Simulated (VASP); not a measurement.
Runs of VASP 6.6.1 on Bi2Se3. The structure is that of space group R-3m (No. 166), or close to it. The cells are those of the table. 

```tsv
cell	gap on the mesh (eV)	pressure (GPa)	largest force (eV/Å)
a = 10.012 Å, angles 24.3°, 5 atoms	0.18	(c)	0.28
a = 9.840 Å, angles 24.3°, 5 atoms	0.14	-0.3	0.19
a = 9.752 Å, angles 24.3°, 5 atoms	0.12	(b)	0.32
a = 9.927 Å, angles 24.3°, 5 atoms	(a)	-1.9	0.11
a = 9.662 Å, angles 24.3°, 5 atoms	0.09	3.6	0.56
a = 10.096 Å, angles 24.3°, 5 atoms	0.20	-4.3	0.45
a = 9.571 Å, angles 24.3°, 5 atoms	0.07	6.0	0.82
```

Alike in all rows: task single point; level PBEsol; potentials or basis VASP PAW PBE potentials, release 64 (Bi_d, Se); no spin polarisation; k mesh 6 × 6 × 6; cutoff (eV) 520; smearing gaussian 0.01 eV.

**Question.** Estimate the missing entries.

**Answer.** (a) 0.16; (b) 1.5; (c) -3.2.

Caveats: the PAW data sets were made with another functional, which shifts forces and pressure a little; spin-orbit coupling is left out, which moves the levels of the heavy elements; the cell stands under tension (at least some runs); the cell stands under pressure (at least some runs).

A k mesh can miss the band edges, and the runs leave out spin-orbit coupling on Bi, Se.

Cost: 7 timed runs behind this (PBEsol single point; inputs of 5 atoms) needed 19 to 29 min of wall time each (median 25 min), on one MPI rank of Intel Xeon 8259CL. Launch command: `mpirun -np 1 vasp_std > vasp.out`. The hosts were shared with other jobs.
